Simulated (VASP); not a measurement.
Write the native input for VASP 6.6.1 that does the following.

```
Task                   : single point
Functional             : PBEsol
Potentials or basis    : VASP PAW PBE potentials, release 64 (Sb)
Cutoff                 : 500 eV
k mesh                 : 14 × 14 × 14
Occupations            : fermi-dirac, width 0.05 eV
Spin                   : no spin polarisation
Dipole correction      : no
Further INCAR settings : ALGO = Normal; EDIFF = 1e-06; NBANDS = 8
```

The structure of Sb lies in POSCAR:

```
Sb
1.0
    2.3461090364      0.0000000000      0.0000000000
    0.0000000000      2.3461090364      0.0000000000
    0.0000000000      0.0000000000      2.3461090364
Sb
1
Direct
    0.0000000000      0.0000000000      0.0000000000
```

This isn't the form of Sb at room conditions, which is rhombohedral.

One way to write it, as run:

INCAR

```
SYSTEM = Sb
PREC = Accurate
ENCUT = 500
EDIFF = 1E-6
ISMEAR = -1
SIGMA = 0.05
LREAL = .False.
LASPH = .True.
NELM = 120
ALGO = Normal
ISIF = 2
LWAVE = .False.
LCHARG = .True.
GGA = PS
LELF = .True.
LVHAR = .True.
NBANDS = 8
GGA_COMPAT = .False.
```

KPOINTS

```
Automatic mesh
0
Gamma
  14 14 14
  0 0 0
```

Potentials or basis: VASP PAW PBE potentials, release 64 (Sb).

Command:

```sh
$ cat potpaw_PBE.64/Sb/POTCAR > POTCAR
$ mpirun -np 1 vasp_std > vasp.out
```

Results of the run:

```
Pressure               : 319.8 GPa
Band gap on the k mesh : zero (an odd number of electrons rules out a gap without spin polarisation)
```

Caveat: the cell stands under pressure; the PAW data sets were made with another functional, which shifts forces and pressure a little; spin-orbit coupling is left out, which moves the levels of the heavy elements; an odd number of electrons without spin polarisation forces a metal; a magnetic or distorted state may lie lower.

It took 17 s on 1 thread of Intel Xeon 8259CL, with other jobs on the host, peak memory 0.12 GiB.
